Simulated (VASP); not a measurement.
Here is a VASP 6.6.1 calculation.

File INCAR:

```
SYSTEM = LuSc
PREC = Accurate
ENCUT = 600
EDIFF = 1E-6
ISMEAR = 0
SIGMA = 0.2
LREAL = .False.
LASPH = .True.
NELM = 120
ALGO = Normal
ISIF = 2
LWAVE = .False.
LCHARG = .False.
GGA = PE
NBANDS = 25
GGA_COMPAT = .False.
```

Contents of KPOINTS:

```
Automatic mesh
0
Gamma
  6 6 6
  0 0 0
```

The input POSCAR:

```
LuSc
1.0
    0.0000000000      3.4656208643      3.4656208643
    3.4656208643      0.0000000000      3.4656208643
    3.4656208643      3.4656208643      0.0000000000
Lu Sc
1 1
Direct
    0.7500000000      0.7500000000      0.7500000000
    0.0000000000      0.0000000000      0.0000000000
```

Potentials or basis: VASP PAW PBE potentials, release 64 (Lu, Sc_sv).

Run with:

```sh
$ cat potpaw_PBE.64/Lu/POTCAR potpaw_PBE.64/Sc_sv/POTCAR > POTCAR
$ mpirun -np 1 vasp_std > vasp.out
```

Estimate the pressure.

0.4 GPa.

Predict the band gap on the k mesh.

zero (bands 18 and 19 overlap by 0.93 eV).

Caveat: spin-orbit coupling is left out, which moves the levels of the heavy elements.

Run time: the PBE single point behind this (2 atoms in its input) needed 54 s of wall time on one MPI rank of Intel Xeon 8481C. The host was shared, so the time is rough.
